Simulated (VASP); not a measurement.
# BaO6 (Pm-3m) in VASP: further runs

Runs on BaO6. Level: PBE. Tasks: single point, relaxation of cell and atoms.

Everything below comes from runs of VASP 6.6.1. Logs are shortened: lines on timing, memory, paths and dates and some standing lists are left out, and cuts for length are marked.

## (1) The cell of the first run

It takes space group Pm-3m (No. 221, cubic). Conventional cell: a = 4.825 Å, b = 4.825 Å, c = 4.825 Å, α = 90.00°, β = 90.00°, γ = 90.00°. Ba (site symmetry m-3m) has 24 O at 3.47 Å within 4.6 Å. Within 1.7 Å of O (site symmetry 4mm) lie 1 O at 1.31 Å.

## (2) Single point, PBE

File INCAR:

```
SYSTEM = BaO6
ALGO     = Normal         ! electronic algorithm
EDIFF    = 1E-6           ! SCF threshold, eV
ENCUT    = 520            ! plane-wave cutoff, eV
GGA      = PE             ! functional
ISIF     = 2              ! what is computed and relaxed
ISMEAR   = 0              ! smearing method
LASPH    = .True.         ! aspherical terms in the spheres
LCHARG   = .False.        ! write CHGCAR
LREAL    = .False.        ! projectors in reciprocal space
LWAVE    = .False.        ! write WAVECAR
NBANDS   = 32             ! bands
NELM     = 100            ! most SCF steps
PREC     = Accurate       ! precision mode
SIGMA    = 0.1            ! smearing width, eV
```

File KPOINTS:

```
k-points
0
Gamma
  4 4 4
  0 0 0
```

File POSCAR:

```
BaO6
1.0
    4.8254597491      0.0000000000      0.0000000000
    0.0000000000      4.8254597491      0.0000000000
    0.0000000000      0.0000000000      4.8254597491
Ba O
1 6
Direct
    0.0000000000      0.0000000000      0.0000000000
    0.5000000000      0.5000000000      0.1354278065
    0.5000000000      0.5000000000      0.8645721935
    0.1354278065      0.5000000000      0.5000000000
    0.8645721935      0.5000000000      0.5000000000
    0.5000000000      0.1354278065      0.5000000000
    0.5000000000      0.8645721935      0.5000000000
```

Potentials or basis: VASP PAW PBE potentials, release 64 (Ba_sv, O).

The run is started by

```console
$ cat potpaw_PBE.64/Ba_sv/POTCAR potpaw_PBE.64/O/POTCAR > POTCAR
$ mpirun -np 1 vasp_std > vasp.out
```

OUTCAR:

```text
SYSTEM = BaO6
   EDIFF = 1E-6
   ENCUT = 520
   GGA = PE
   ISIF = 2
   ISMEAR = 0
   LASPH = .True.
   LREAL = .False.
   NELM = 100
   PREC = Accurate

 ion  position               nearest neighbor table
   1  0.000  0.000  0.000-
   2  0.500  0.500  0.135-   3 1.31
   3  0.500  0.500  0.865-   2 1.31
   4  0.135  0.500  0.500-   5 1.31
   5  0.865  0.500  0.500-   4 1.31
   6  0.500  0.135  0.500-   7 1.31
   7  0.500  0.865  0.500-   6 1.31

  LATTYP: Found a simple cubic cell.
 ALAT       =     4.8254597491

  Lattice vectors:

 A1 = (   4.8254597491,   0.0000000000,   0.0000000000)
 A2 = (   0.0000000000,   4.8254597491,   0.0000000000)
 A3 = (   0.0000000000,   0.0000000000,   4.8254597491)

Analysis of symmetry for initial positions (statically):
=====================================================================
 Subroutine PRICEL returns:
 Original cell was already a primitive cell.

 Routine SETGRP: Setting up the symmetry group for a
 simple cubic supercell.

 Subroutine GETGRP returns: Found 48 space group operations
 (whereof 48 operations were pure point group operations)
 out of a pool of 48 trial point group operations.

The static configuration has the point symmetry O_h .

Analysis of symmetry for dynamics (positions and initial velocities):
=====================================================================
 Subroutine PRICEL returns:
 Original cell was already a primitive cell.

 Routine SETGRP: Setting up the symmetry group for a
 simple cubic supercell.

 Subroutine GETGRP returns: Found 48 space group operations
 (whereof 48 operations were pure point group operations)
 out of a pool of 48 trial point group operations.

The dynamic configuration has the point symmetry O_h .

 Subroutine INISYM returns: Found 48 space group operations
 (whereof 48 operations are pure point group operations),
 and found     1 'primitive' translations

----------------------------------------------------------------------------------------

                                     Primitive cell

  volume of cell :     112.3611

  direct lattice vectors                    reciprocal lattice vectors
     4.825459749  0.000000000  0.000000000     0.207234140  0.000000000  0.000000000
     0.000000000  4.825459749  0.000000000     0.000000000  0.207234140  0.000000000
     0.000000000  0.000000000  4.825459749     0.000000000  0.000000000  0.207234140

  length of vectors
     4.825459749  4.825459749  4.825459749     0.207234140  0.207234140  0.207234140

  position of ions in fractional coordinates (direct lattice)
     0.000000000  0.000000000  0.000000000
     0.500000000  0.500000000  0.135427806
     0.500000000  0.500000000  0.864572194
     0.135427806  0.500000000  0.500000000
     0.864572194  0.500000000  0.500000000
     0.500000000  0.135427806  0.500000000
     0.500000000  0.864572194  0.500000000

  ion indices of the primitive-cell ions
   primitive index   ion index
                 1           1
                 2           2
                 3           3
                 4           4
                 5           5
                 6           6
                 7           7

----------------------------------------------------------------------------------------

 KPOINTS: k-points

Automatic generation of k-mesh.
 Grid dimensions read from file:
 generate k-points for:    4    4    4

 Generating k-lattice:

  Cartesian coordinates                     Fractional coordinates (reciprocal lattice)
     0.051808535  0.000000000  0.000000000     0.250000000  0.000000000  0.000000000
     0.000000000  0.051808535  0.000000000     0.000000000  0.250000000  0.000000000
     0.000000000  0.000000000  0.051808535     0.000000000  0.000000000  0.250000000

  Length of vectors
     0.051808535  0.051808535  0.051808535

  Shift w.r.t. Gamma in fractional coordinates (k-lattice)
     0.000000000  0.000000000  0.000000000

 Subroutine IBZKPT returns following result:
 ===========================================

 Found     10 irreducible k-points:

 Following reciprocal coordinates:
            Coordinates               Weight
  0.000000  0.000000  0.000000      1.000000
  0.250000  0.000000  0.000000      6.000000
  0.500000  0.000000  0.000000      3.000000
  0.250000  0.250000  0.000000     12.000000
  0.500000  0.250000  0.000000     12.000000
  0.500000  0.500000  0.000000      3.000000
  0.250000  0.250000  0.250000      8.000000
  0.500000  0.250000  0.250000     12.000000
  0.500000  0.500000  0.250000      6.000000
  0.500000  0.500000  0.500000      1.000000
   k-points           NKPTS =     10   k-points in BZ     NKDIM =     10   number of bands    NBANDS=     32
   number of dos      NEDOS =    301   number of ions     NIONS =      7
   total plane-waves  NPLWV =  46656
   dimension x,y,z NGX =    36 NGY =   36 NGZ =   36
   dimension x,y,z NGXF=    72 NGYF=   72 NGZF=   72
   ions per type =               1   6
   NGX,Y,Z   is equivalent  to a cutoff of  12.40, 12.40, 12.40 a.u.
   NGXF,Y,Z  is equivalent  to a cutoff of  24.81, 24.81, 24.81 a.u.
 SYSTEM =  BaO6
   PREC   = accura    normal or accurate (medium, high low for compatibility)
   ISTART =      0    job   : 0-new  1-cont  2-samecut
   ICHARG =      2    charge: 1-file 2-atom 10-const
   ISPIN  =      1    spin polarized calculation?
   LNONCOLLINEAR =      F non collinear calculations
   LSORBIT =      F    spin-orbit coupling
   LASPH  =      T    aspherical Exc in radial PAW
   ENCUT  =  520.0 eV  38.22 Ry    6.18 a.u.   8.97  8.97  8.97*2*pi/ulx,y,z
   NELM   =    100;   NELMIN=  2; NELMDL= -5     # of ELM steps
   EDIFF  = 0.1E-05   stopping-criterion for ELM
   LREAL  =      F    real-space projection
   EDIFFG = 0.1E-04   stopping-criterion for IOM
   NSW    =      0    number of steps for IOM
   IBRION =     -1    ionic relax: 0-MD 1-quasi-New 2-CG
   NFREE  =      0    steps in history (QN), initial steepest desc. (CG)
   ISIF   =      2    stress and relaxation
   ISYM   =      2    0-nonsym 1-usesym 2-fastsym
   POTIM  = 0.5000    time-step for ionic-motion
   TEBEG  =    0.0;   TEEND  =   0.0 temperature during run
   PSTRESS=    0.0 pullay stress
   NELECT =      46.0000    total number of electrons
   NUPDOWN=      -1.0000    fix difference up-down
   EMIN   =  10.00;   EMAX   =-10.00  energy-range for DOS
   EFERMI =   0.00;   METHOD = LEGACY
   ISMEAR =     0;   SIGMA  =   0.10  broadening in eV -4-tet -1-fermi 0-gaus
   EFERMI_NEDOS =   21; number of points for ismear=-14 and -15
   IALGO  =     38    algorithm
   IMIX   =      4    mixing-type and parameters
     AMIX     =   0.40;   BMIX     =  1.00
     AMIX_MAG =   1.60;   BMIX_MAG =  1.00
  volume/ion in A,a.u.               =      16.05       108.32
  Fermi-wavevector in a.u.,A,eV,Ry     =   1.215595  2.297141 20.104922  1.477670
  Thomas-Fermi vector in A             =   2.350976
   LORBIT       =      0    0 simple, 1 ext, 2 COOP (PROOUT), +10 PAW based schemes
   GGA     = PE    functional components
   LHFCALC =     F    Hartree Fock is set to
   AEXX    =    0.0000 exact exchange contribution
   IVDW    =     0    specifies the selected vdW correction
   LEPSILON=     F    determine dielectric tensor
   LRPA    =     F    only Hartree local field effects (RPA)
 non-spin polarized calculation
 Gauss-broadening in eV      SIGMA  =   0.10
  energy-cutoff  :      520.00
  volume of cell :      112.36
 maximum number of plane-waves:      3050
 NGX is ok and might be reduce to    36
   NGX = 17   NGY = 17   NGZ = 17

 number of electron      45.9999960 magnetization

 Free energy of the ion-electron system (eV)
  ---------------------------------------------------
  ext. energy  EPLUGINS =         0.00000000
  ---------------------------------------------------
  free energy    TOTEN  =       -33.98990287 eV

  energy without entropy =      -33.96199200  energy(sigma->0) =      -33.97594744

 E-fermi :   2.1408     XC(G=0):  -8.8003

 val. band max:        2.1394187271   @ k =   0.5000   0.5000   0.2500
 cond. band min:       2.2052985690   @ k =   0.5000   0.5000   0.5000
 fundamental gap:      0.0658798419
 Fermi energy:         2.1408262822

 k-point     1 :       0.0000    0.0000    0.0000
  band No.  band energies     occupation
      1     -27.4178      2.00000
      2     -22.5448      2.00000
      3     -22.1566      2.00000
      4     -22.1566      2.00000
      5     -12.4905      2.00000
      6     -12.4905      2.00000
[... 24 lines left out ...]
     31       5.7486      0.00000
     32      10.0314      0.00000

 k-point     2 :       0.2500    0.0000    0.0000
  band No.  band energies     occupation
      1     -27.4146      2.00000
      2     -22.5018      2.00000
      3     -22.2077      2.00000
      4     -22.1559      2.00000
      5     -12.4988      2.00000
      6     -12.4523      2.00000
[... 24 lines left out ...]
     31       5.8317      0.00000
     32       9.8932      0.00000

 k-point     3 :       0.5000    0.0000    0.0000
  band No.  band energies     occupation
      1     -27.4114      2.00000
      2     -22.4333      2.00000
      3     -22.2838      2.00000
      4     -22.1552      2.00000
      5     -12.5071      2.00000
      6     -12.4072      2.00000
[... 24 lines left out ...]
     31       7.2710      0.00000
     32       7.3281      0.00000

 k-point     4 :       0.2500    0.2500    0.0000
  band No.  band energies     occupation
      1     -27.4117      2.00000
      2     -22.4603      2.00000
      3     -22.2232      2.00000
      4     -22.1850      2.00000
      5     -12.5590      2.00000
      6     -12.4701      2.00000
[... 24 lines left out ...]
     31       5.8988      0.00000
     32       9.2941      0.00000

 k-point     5 :       0.5000    0.2500    0.0000
  band No.  band energies     occupation
      1     -27.4088      2.00000
      2     -22.3913      2.00000
      3     -22.2856      2.00000
      4     -22.1946      2.00000
      5     -12.6658      2.00000
      6     -12.4613      2.00000
[... 24 lines left out ...]
     31       7.2301      0.00000
     32       7.9556      0.00000

 k-point     6 :       0.5000    0.5000    0.0000
  band No.  band energies     occupation
      1     -27.4062      2.00000
      2     -22.2956      2.00000
      3     -22.2877      2.00000
      4     -22.2877      2.00000
      5     -12.8577      2.00000
      6     -12.4826      2.00000
[... 24 lines left out ...]
     31       7.7068      0.00000
     32       8.5868      0.00000

 k-point     7 :       0.2500    0.2500    0.2500
  band No.  band energies     occupation
      1     -27.4091      2.00000
      2     -22.4237      2.00000
      3     -22.2221      2.00000
      4     -22.2221      2.00000
      5     -12.8280      2.00000
      6     -12.4637      2.00000
[... 24 lines left out ...]
     31       6.2604      0.00000
     32       8.7087      0.00000

 k-point     8 :       0.5000    0.2500    0.2500
  band No.  band energies     occupation
      1     -27.4065      2.00000
      2     -22.3604      2.00000
      3     -22.2860      2.00000
      4     -22.2209      2.00000
      5     -13.0080      2.00000
      6     -12.4849      2.00000
[... 24 lines left out ...]
     31       7.2410      0.00000
     32       8.3394      0.00000

 k-point     9 :       0.5000    0.5000    0.2500
  band No.  band energies     occupation
      1     -27.4042      2.00000
      2     -22.2901      2.00000
      3     -22.2860      2.00000
      4     -22.2860      2.00000
      5     -13.2169      2.00000
      6     -12.4947      2.00000
[... 24 lines left out ...]
     31       7.5116      0.00000
     32       7.9052      0.00000

 k-point    10 :       0.5000    0.5000    0.5000
  band No.  band energies     occupation
      1     -27.4021      2.00000
      2     -22.2844      2.00000
      3     -22.2844      2.00000
      4     -22.2844      2.00000
      5     -13.4408      2.00000
      6     -12.5068      2.00000
[... 24 lines left out ...]
     31       7.4106      0.00000
     32       7.4635      0.00000

------------------------ aborting loop because EDIFF is reached ----------------------------------------

  FORCE on cell =-STRESS in cart. coord.  units (eV):
  Direction    XX          YY          ZZ          XY          YZ          ZX
  --------------------------------------------------------------------------------------
  -------------------------------------------------------------------------------------
  Total        0.4528779      0.4528779      0.4528779      0.0000000     -0.0000000      0.0000000
  in kB        6.4576661      6.4576661      6.4576661      0.0000000     -0.0000000      0.0000000
  external PRESSURE =       6.4576661 kB  Pullay stress =       0.0000000 kB

 VOLUME and BASIS-vectors are now :
 -----------------------------------------------------------------------------
  energy-cutoff  :      520.00
  volume of cell :      112.36
      direct lattice vectors                 reciprocal lattice vectors
     4.825459749  0.000000000  0.000000000     0.207234140  0.000000000  0.000000000
     0.000000000  4.825459749  0.000000000     0.000000000  0.207234140  0.000000000
     0.000000000  0.000000000  4.825459749     0.000000000  0.000000000  0.207234140

 POSITION                                       TOTAL-FORCE (eV/Angst)
 -----------------------------------------------------------------------------------
      0.00000      0.00000      0.00000         0.000000      0.000000      0.000000
      2.41273      2.41273      0.65350         0.000000     -0.000000      0.568984
      2.41273      2.41273      4.17196         0.000000      0.000000     -0.568984
      0.65350      2.41273      2.41273         0.568984     -0.000000      0.000000
      4.17196      2.41273      2.41273        -0.568984      0.000000     -0.000000
      2.41273      0.65350      2.41273         0.000000      0.568984     -0.000000
      2.41273      4.17196      2.41273         0.000000     -0.568984      0.000000
 -----------------------------------------------------------------------------------
    total drift:                                0.000000      0.000000     -0.000000

  FREE ENERGIE OF THE ION-ELECTRON SYSTEM (eV)
  ---------------------------------------------------
  free  energy   TOTEN  =       -33.9899028737 eV

  energy  without entropy=      -33.9619919991  energy(sigma->0) =      -33.97594744
```

Wall time 25 s (1 thread of Intel Xeon Platinum 8259CL at 2.50GHz (Skylake/Cascade Lake), shared host); peak memory 0.21 GiB.

What came out:

```yaml
Free_energy: -33.9899 eV
Pressure: 0.6 GPa
Largest_force: 0.569 eV/Å
Band_gap_on_the_k_mesh: zero (bands 23 and 24 overlap by 1.14 eV)
```

Forces in eV/Å, atoms in the order of the input:
```
Ba   0.000  0.000  0.000
O    0.000  0.000  0.569
O    0.000  0.000 -0.569
O    0.569  0.000  0.000
O   -0.569  0.000  0.000
O    0.000  0.569  0.000
O    0.000 -0.569  0.000
```

Caveat: spin-orbit coupling is left out, which moves the levels of the heavy elements.

## (3) Relaxation of cell and atoms, PBE

This run uses another cell than the first one, of 17.46 Å³/atom.

File INCAR:

```
SYSTEM = BaO6
  PREC = Accurate
  ENCUT = 600
  EDIFF = 1E-6
  ISMEAR = 0
  SIGMA = 0.1
  LREAL = .False.
  LASPH = .True.
  NELM = 100
  ALGO = Normal
  ISIF = 3
  LWAVE = .False.
  LCHARG = .False.
  GGA = PE
  IBRION = 2
  NSW = 90
  EDIFFG = -0.04
```

File KPOINTS:

```
regular mesh
0
Gamma
  4 4 4
  0 0 0
```

File POSCAR:

```
BaO6
1.0
    4.9623695390      0.0000000000      0.0000000000
    0.0000000000      4.9623695390      0.0000000000
    0.0000000000      0.0000000000      4.9623695390
Ba O
1 6
Direct
    0.0000000000      0.0000000000      0.0000000000
    0.5000000000      0.5000000000      0.2000000000
    0.5000000000      0.5000000000      0.8000000000
    0.2000000000      0.5000000000      0.5000000000
    0.8000000000      0.5000000000      0.5000000000
    0.5000000000      0.2000000000      0.5000000000
    0.5000000000      0.8000000000      0.5000000000
```

Potentials or basis: VASP PAW PBE potentials, release 64 (Ba_sv, O).

The run is started by

```console
$ cat potpaw_PBE.64/Ba_sv/POTCAR potpaw_PBE.64/O/POTCAR > POTCAR
$ mpirun -np 1 vasp_std > vasp.out
```

It took 7 min on 1 thread of Intel Xeon Platinum 8259CL at 2.50GHz (Skylake/Cascade Lake), shared host; peak memory 0.27 GiB.

Results (log left out):

```
Free energy                           : -34.0409 eV
Relaxed volume                        : 15.87 Å³/atom
Relaxed cell                          : a = 4.808 Å, b = 4.808 Å, c = 4.808 Å, α = 90.00°, β = 90.00°, γ = 90.00°
Space group after relaxing (to 0.1 Å) : Pm-3m (No. 221)
Pressure after relaxing               : 0.0 GPa
Largest force after relaxing          : 0.006 eV/Å
Band gap on the k mesh                : zero (bands 23 and 24 overlap by 1.15 eV)
```

Forces in eV/Å, atoms in the order of the input:
```
Ba   0.000  0.000  0.000
O    0.000  0.000 -0.006
O    0.000  0.000  0.006
O   -0.006  0.000  0.000
O    0.006  0.000  0.000
O    0.000 -0.006  0.000
O    0.000  0.006  0.000
```

Final structure:
```xyz
7
Lattice="4.8076 0.0000 0.0000 0.0000 4.8076 0.0000 0.0000 0.0000 4.8076" Properties=species:S:1:pos:R:3 pbc="T T T"
Ba    0.0000    0.0000    0.0000
O     2.4038    2.4038    0.6591
O     2.4038    2.4038    4.1485
O     0.6591    2.4038    2.4038
O     4.1485    2.4038    2.4038
O     2.4038    0.6591    2.4038
O     2.4038    4.1485    2.4038
```

Levels at points of the mesh, in eV from the Fermi level:
```
           k point  band 21  band 22  band 23  band 24  band 25  band 26
(0.00, 0.00, 0.00)    -1.63    -1.63     0.99     0.99     0.99     1.74
(0.50, 0.00, 0.00)    -0.33    -0.33    -0.14    -0.14     0.99     2.37
(0.50, 0.50, 0.00)    -0.18    -0.18    -0.16    -0.16     0.10     2.78
(0.50, 0.50, 0.50)    -0.56    -0.56     0.06     0.06     0.06     3.25
```

Caveat: spin-orbit coupling is left out, which moves the levels of the heavy elements.
